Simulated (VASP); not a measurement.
Set up this calculation in VASP 6.6.1, as the native input.

```
Task                   : single point
Functional             : LDA
Potentials or basis    : VASP PAW LDA potentials, release 64 (Te, As)
Cutoff                 : 500 eV
k mesh                 : 5 × 5 × 5
Occupations            : fermi-dirac, width 0.0816 eV
Spin                   : no spin polarisation
Dipole correction      : no
Further INCAR settings : ALGO = Normal; EDIFF = 1e-06; NBANDS = 32
```

The structure of TeAs lies in POSCAR:

```
TeAs
1.0
    5.9353340000      0.0000000000      0.0000000000
    0.0000000000      5.9353340000      0.0000000000
    0.0000000000      0.0000000000      5.9353340000
Te As
4 4
Direct
    0.5000000000      0.0000000000      0.0000000000
    0.0000000000      0.5000000000      0.0000000000
    0.0000000000      0.0000000000      0.5000000000
    0.5000000000      0.5000000000      0.5000000000
    0.0000000000      0.0000000000      0.0000000000
    0.5000000000      0.5000000000      0.0000000000
    0.5000000000      0.0000000000      0.5000000000
    0.0000000000      0.5000000000      0.5000000000
```

One way to write it, as run:

INCAR

```
PREC = Accurate ; ENCUT = 500
EDIFF = 1E-6 ; ISMEAR = -1
SIGMA = 0.0816 ; LREAL = False
LASPH = True ; NELM = 120
ALGO = Normal ; ISIF = 2
LWAVE = False ; LCHARG = False
NBANDS = 32 ; GGA_COMPAT = False
```

KPOINTS

```
regular mesh
0
Gamma
  5 5 5
```

Potentials or basis: VASP PAW LDA potentials, release 64 (Te, As).

The run is started by

```console
$ cat potpaw_LDA.64/Te/POTCAR potpaw_LDA.64/As/POTCAR > POTCAR
$ mpirun -np 1 vasp_std > vasp.out
```

Results of the run:

```yaml
Pressure: -3.9 GPa
Band_gap_on_the_k_mesh: zero (bands 22 and 23 overlap by 2.85 eV)
```

Caveat: the cell stands under tension; spin-orbit coupling is left out, which moves the levels of the heavy elements.

Wall time 48 s on 1 thread of Intel(R) Xeon(R) Processor (Emerald Rapids) (shared host), peak memory 0.27 GiB.
